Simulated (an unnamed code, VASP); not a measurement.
**One calculation of Cu, two programs**

```
CELL_PARAMETERS angstrom
2.55899 0.00000 0.00000
-1.27950 2.21615 0.00000
0.00000 0.00000 24.44230
ATOMIC_POSITIONS crystal
Cu 0.00000 0.00000 0.32843
Cu 0.33333 0.66667 0.41384
Cu 0.00000 0.00000 0.50000
Cu 0.33333 0.66667 0.58616
Cu 0.00000 0.00000 0.67157
```

Alike in both runs: functional PBE; k mesh 15 × 15 × 1; occupations fermi-dirac, width 0.08 eV; no spin polarisation.

The unnamed code relaxed the structure, and its values are those at the end. VASP's run is a single point on that final structure, the one shown.

```csv
,VASP,unnamed code
version,VASP 6.6.1,unnamed code
potentials or method,"VASP PAW PBE potentials, release 64 (Cu)","PAW with the unnamed code's default frozen-core files, scalar-relativistic"
plane-wave cutoff (eV),520,420
valence electrons in the cell,55,95
```

VASP gave:

| Item | Value |
| --- | --- |
| rms of the force components (eV/Å) | 0.007 |

Task: What did the unnamed code give for the same quantities?

Result: rms of the force components (eV/Å): 0.001.

VASP's potentials hold 55 valence electrons a cell and the unnamed code's 95, so a difference there can come from the potentials and not from the codes. The unnamed code's warnings: stress scf threshold loose, xc potential rough in thin density.

Cost of the runs:

|  | unnamed code | VASP |
| --- | --- | --- |
| wall time | 17 s | not given |
| run on | 2 threads | 1 core |
| processor | AMD EPYC 9R45 (Zen 5) | Intel Xeon 6975P-C (Granite Rapids) |
| launch command | `dft run input.yaml --threads 2 --pin off --max-ram 4096MiB --backend cpu --events-out ev --progress --plain --runs-dir out` | `mpirun -np 1 vasp_std > vasp.out` |

Each run was timed once on a host shared with other jobs, which can slow it. The unnamed code's time covers its whole relaxation, of 4 steps. The unnamed code was a development build.
